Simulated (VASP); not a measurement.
Runs of VASP 6.6.1 on InAs. The structure is that of space group R-3m (No. 166), or close to it. The cells are those of the table. 

```tsv
cell	gap on the mesh (eV)	pressure (GPa)
a = 4.674 Å, angles 45.7°, 2 atoms	none	(a)
a = 3.653 Å, angles 82.7°, 2 atoms	none	-4.3
a = 5.594 Å, angles 33.6°, 2 atoms	none	-4.4
a = 3.732 Å, angles 75.3°, 2 atoms	none	-3.5
```

Alike in all rows: task single point; level PBEsol; potentials or basis VASP PAW PBE potentials, release 64 (In_d, As); no spin polarisation; k mesh 16 × 16 × 16; cutoff (eV) 520; smearing gaussian 0.15 eV.

Task: Fill in the values left out.

Result: (a) -2.9.

Caveats: the PAW data sets were made with another functional, which shifts forces and pressure a little; spin-orbit coupling is left out, which moves the levels of the heavy elements; the cell stands under tension (at least some runs).

A k mesh can miss the band edges, and the runs leave out spin-orbit coupling on As, In.

A gap of «none» marks levels without a gap at the run's occupations.

Timing: 4 timed runs behind this (PBEsol single point; inputs of 2 atoms) took 2.7 to 9.7 min of wall time each, on one MPI rank of AMD EPYC 7R13 (Zen 3) or virtual AMD Turin. Launch command: `mpirun -np 1 vasp_std > vasp.out`. The hosts were shared, so the times are rough.
